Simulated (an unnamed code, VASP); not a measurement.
**One calculation of SrCd, two programs**

Contents of INCAR:

```
SYSTEM = SrCd
  PREC = Accurate
  ENCUT = 500
  EDIFF = 1E-6
  ISMEAR = 0
  SIGMA = 0.15
  LREAL = .FALSE.
  LASPH = .TRUE.
  NELM = 120
  ALGO = Normal
  ISIF = 2
  LWAVE = .FALSE.
  LCHARG = .FALSE.
  NBANDS = 18
  GGA_COMPAT = .FALSE.
```

File KPOINTS:

```
regular mesh
0
G
  12 12 12
  0 0 0
```

The input POSCAR:

```
SrCd
1.0
    3.4025500000      0.0000000000      0.0000000000
    0.0000000000      4.6034500000      0.0000000000
    0.0000000000      0.0000000000      4.0030000000
Sr Cd
1 1
Direct
    0.5000000000      0.5000000000      0.5000000000
    0.0000000000      0.0000000000      0.0000000000
```

Input for the unnamed code:

```yaml
crystal:
  lattice:
    - [3.40255, 0.0, 0.0]
    - [0.0, 4.60345, 0.0]
    - [0.0, 0.0, 4.003]
  atoms:
    - { symbol: Sr, position: [0.5, 0.5, 0.5] }
    - { symbol: Cd, position: [0.0, 0.0, 0.0] }
basis:
  ecutwfc: 420
kpoints:
  mp_grid: { grid: [12, 12, 12] }
hamiltonian:
  xc: lda
scf:
  occupations: { method: gaussian, width: 0.15 }
output:
  forces: true
  stress: true
  eigenvalues: true
```

Change from the starting cell: strain -0.1500 x Voigt [1, -1, 0, 0, 0, 0], atoms carried along.

Alike in both runs: task single point; functional LDA; k mesh 12 × 12 × 12; occupations gaussian, width 0.15 eV; no spin polarisation.

|  | VASP | unnamed code |
| --- | --- | --- |
| version | VASP 6.6.1 | unnamed code |
| potentials or method | VASP PAW LDA potentials, release 64 (Sr_sv, Cd) | scalar-relativistic, plane waves, PAW |
| plane-wave cutoff (eV) | 500 | 420 |
| valence electrons in the cell | 22 | 30 |

|  | VASP | unnamed code | unnamed code less VASP |
| --- | --- | --- | --- |
| gap on the k mesh at the Fermi level (eV) | none | none | - |
| pressure (GPa) | -1.5 | -1.6 | -0.10 |
| traceless stress, the component that is largest in VASP (GPa) | 4.14 | 4.14 | -0.005 |

LDA's correlation is that of Perdew and Zunger in VASP and of Perdew and Wang (1992) in the unnamed code. A gap of «none» marks a metal or a gap that the smearing closes. VASP's potentials hold 22 valence electrons a cell and the unnamed code's 30, so a difference there can come from the potentials and not from the codes.
